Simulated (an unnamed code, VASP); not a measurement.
# Two plane-wave programs on SiC

```
Si C
1.0
     3.24877    0.00000    0.00000
    -1.62438    2.67954    0.00000
     0.00000    0.00000   10.12917
Si C
4 4
Direct
  0.66667 0.33333 0.93784
  0.33333 0.66667 0.43784
  0.00000 0.00000 0.68790
  0.00000 0.00000 0.18790
  0.66667 0.33333 0.74981
  0.33333 0.66667 0.24981
  0.00000 0.00000 0.50045
  0.00000 0.00000 0.00045
```

Change from the starting cell: normal strain along x +0.0500, normal strain along z +0.0000.

Alike in both runs: task single point; functional PBE; k mesh 12 × 12 × 4; occupations gaussian, width 0.05 eV; no spin polarisation.

|  | VASP | unnamed code |
| --- | --- | --- |
| version | VASP 6.6.1 | unnamed code |
| potentials or method | VASP PAW PBE potentials, release 64 (Si, C) | scalar-relativistic, plane waves, PAW |
| plane-wave cutoff (eV) | 600 | 520 |
| valence electrons in the cell | 32 | 32 |

VASP gave:

| Quantity | Value |
| --- | --- |
| gap on the k mesh at the Fermi level (eV) | 1.65 |
| least direct gap on the mesh (eV) | 3.10 |
| pressure (GPa) | -9.2 |
| traceless stress, the component that is largest in VASP (GPa) | -13.18 |
| rms of the force components (eV/Å) | 0.179 |

Task: Which values does the unnamed code return?

Result: gap on the k mesh at the Fermi level (eV): 1.66; least direct gap on the mesh (eV): 3.10; pressure (GPa): -9.0; traceless stress, the component that is largest in VASP (GPa): -13.13; rms of the force components (eV/Å): 0.179.

Atom by atom the forces differ by 0.001 eV/Å (rms over components).

Time and hardware:

|  | VASP | unnamed code |
| --- | --- | --- |
| wall time | not given | 13 s |
| run on | 1 core | 2 threads |
| processor | virtual AMD Turin | Intel Xeon Platinum 8488C (Sapphire Rapids) |
| launch command | `mpirun -np 1 vasp_std > vasp.out` | `dft run input.yaml --threads 2 --pin off --max-ram 4096MiB --backend cpu --events-out ev --progress --plain --runs-dir out` |

Each run was timed once on a shared host, so it is rough. A run may also have computed things that aren't shown. The unnamed code was a development build. These times show the scale of the cost.
